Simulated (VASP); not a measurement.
Set up this calculation in VASP 6.6.1, as the native input.

* Task: single point
* Functional: HSE06
* Potentials or basis: VASP PAW PBE potentials, release 64 (Cd, S)
* Cutoff: 520 eV
* k mesh: 6 × 6 × 6
* Occupations: gaussian, width 0.01 eV
* Spin: no spin polarisation
* Dipole correction: no
* Grid for exact exchange (PRECFOCK): Normal
* Further INCAR settings: ALGO = Normal; EDIFF = 1e-06; NBANDS = 16
* Share of exact exchange: 0.25
* Screening parameter: 0.2079 1/Å

CdS:

```
CELL_PARAMETERS angstrom
0.00000 2.99800 2.84774
2.99800 0.00000 2.84774
2.99800 2.99800 0.00000
ATOMIC_POSITIONS crystal
Cd 0.00000 0.00000 0.00000
S 0.25000 0.25000 0.25000
```

This cell differs from its parent crystal: epitaxial xy strain +2.0%.

The input as run:

POSCAR

```
CdS
1.0
    0.0000000000      2.9979991399      2.8477437577
    2.9979991399      0.0000000000      2.8477437577
    2.9979991399      2.9979991399      0.0000000000
Cd S
1 1
Direct
    0.0000000000      0.0000000000      0.0000000000
    0.2500000000      0.2500000000      0.2500000000
```

INCAR.step1

```
  ALGO = Normal
  EDIFF = 1E-5
  ENCUT = 520
  GGA = PE
  ISIF = 2
  ISMEAR = 0
  KPAR = 4
  LASPH = T
  LCHARG = F
  LREAL = F
  LWAVE = T
  NBANDS = 16
  NELM = 80
  PREC = Accurate
  SIGMA = 0.01
```

INCAR.step2

```
  ALGO = Normal
  EDIFF = 1E-6
  ENCUT = 520
  GGA = PE
  HFSCREEN = 0.2079
  ISIF = 2
  ISMEAR = 0
  ISTART = 1
  KPAR = 4
  LASPH = T
  LCHARG = F
  LHFCALC = T
  LREAL = F
  LWAVE = F
  NBANDS = 16
  NELM = 80
  PREC = Accurate
  PRECFOCK = Normal
  SIGMA = 0.01
```

KPOINTS

```
k-points
0
Gamma
  6 6 6
```

Potentials or basis: VASP PAW PBE potentials, release 64 (Cd, S).

Launch:

```bash
$ cat potpaw_PBE.64/Cd/POTCAR potpaw_PBE.64/S/POTCAR > POTCAR
$ cp INCAR.step1 INCAR
$ mpirun -np 4 vasp_std > vasp.out
$ cp INCAR.step2 INCAR
$ mpirun -np 4 vasp_std > vasp.out
```

It gave:

```yaml
Pressure: -0.1 GPa
Band_gap_on_the_k_mesh: 1.99 eV
```

Caveat: the cell differs from its parent crystal (epitaxial xy strain +2.0%); the structure was generated, so it needn't be the stable form of CdS; the PAW data sets were made with another functional, which shifts forces and pressure a little.

Run time: 35 min on 4 MPI ranks on Oxide Virtual Turin-like Processor, on a shared host, peak memory 0.28 GiB a rank.
